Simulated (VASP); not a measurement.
## Zn: single point with PBEsol

The system is Zn.

```
Zn
1.0
     2.66480    0.00000    0.00000
    -1.33240    2.30778    0.00000
     0.00000    0.00000    4.94670
Zn
2
Direct
  0.27995 0.71000 0.25000
  0.66667 0.33333 0.75000
```

This cell differs from its parent crystal: atom 1 (Zn) moved by (-0.200, +0.100) A along x and y.

```yaml
Program: VASP 6.6.1
Task: single point
Functional: PBEsol
Potentials_or_basis: VASP PAW PBE potentials, release 64 (Zn)
Cutoff: 520 eV
k_mesh: 24 × 24 × 10
Occupations: gaussian, width 0.15 eV
Spin: no spin polarisation
```

The pressure is -4.5 GPa, the largest force is 0.082 eV/Å and the band gap on the k mesh is zero (bands 12 and 13 overlap by 4.53 eV).

Forces in eV/Å, atoms in the order of the input:
```
Zn   0.075 -0.032  0.000
Zn  -0.075  0.032  0.000
```

Stress tensor (GPa, compression positive):
```
-5.14 -0.52  0.00
-0.52 -5.72  0.00
 0.00  0.00 -2.48
```

Levels at points of the mesh, in eV from the Fermi level:
```
           k point  band 8  band 9  band 10  band 11  band 12  band 13  band 14  band 15  band 16  band 17
(0.00, 0.00, 0.00)   -7.32   -7.20    -7.12    -7.01    -3.65    -3.03    13.61    17.06    17.24    17.78
(0.50, 0.00, 0.00)   -7.10   -6.89    -6.86    -2.76    -2.29     2.84     3.85     3.85     5.34    10.22
(0.00, 0.50, 0.00)   -7.10   -6.88    -6.86    -2.78    -2.27     2.80     3.79     3.89     5.41    10.24
(0.50, 0.50, 0.00)   -7.05   -6.87    -6.87    -2.98    -1.98     2.23     3.02     4.44     6.28    10.10
(0.00, 0.00, 0.50)   -7.60   -7.16    -7.16    -7.14    -7.14     4.58     4.58    18.68    18.68    18.69
(0.50, 0.00, 0.50)   -7.04   -6.87    -6.87    -1.95    -1.95     0.20     0.20     9.94     9.94    11.89
(0.00, 0.50, 0.50)   -7.04   -6.87    -6.87    -1.94    -1.94     0.19     0.19     9.97     9.97    11.89
(0.50, 0.50, 0.50)   -7.18   -6.87    -6.87    -1.70    -1.70    -0.13    -0.13    10.52    10.52    11.92
```

It took 19 min on 1 thread of Intel Xeon 8259CL (shared host), peak memory 0.84 GiB.

Caveat: the cell differs from its parent crystal (atom 1 (Zn) moved by (-0.200, +0.100) A along x and y); the cell stands under tension; the PAW data sets were made with another functional, which shifts forces and pressure a little.
